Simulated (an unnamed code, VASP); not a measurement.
**Ru: VASP beside the unnamed code**

```
Ru
1.0
     0.00000    2.62615    2.62615
     2.62615    0.00000    2.62615
     2.62615    2.62615    0.00000
Ru
2
Direct
  0.00000 0.00000 0.00000
  0.25000 0.25000 0.25000
```

Alike in both runs: task single point; functional PBE; k mesh 11 × 11 × 11; non-collinear spin, spin-orbit coupling.

|  | VASP | unnamed code |
| --- | --- | --- |
| version | VASP 6.6.1 | unnamed code |
| potentials or method | VASP PAW PBE potentials, release 64 (Ru_pv) | PAW plane waves |
| plane-wave cutoff (eV) | 520 | 420 |
| occupations | fermi-dirac, width 0.1 eV | fermi-dirac |
| valence electrons in the cell | 28 | 32 |

```tsv
	VASP	unnamed code	unnamed code less VASP
pressure (GPa)	24.9	24.4	-0.56
net moment per atom (μB)	0.00	0.00	0.000
```

VASP's potentials hold 28 valence electrons a cell and the unnamed code's 32, so a difference there can come from the potentials and not from the codes. The unnamed code's warnings: seeded moment not kept, stress scf threshold loose.
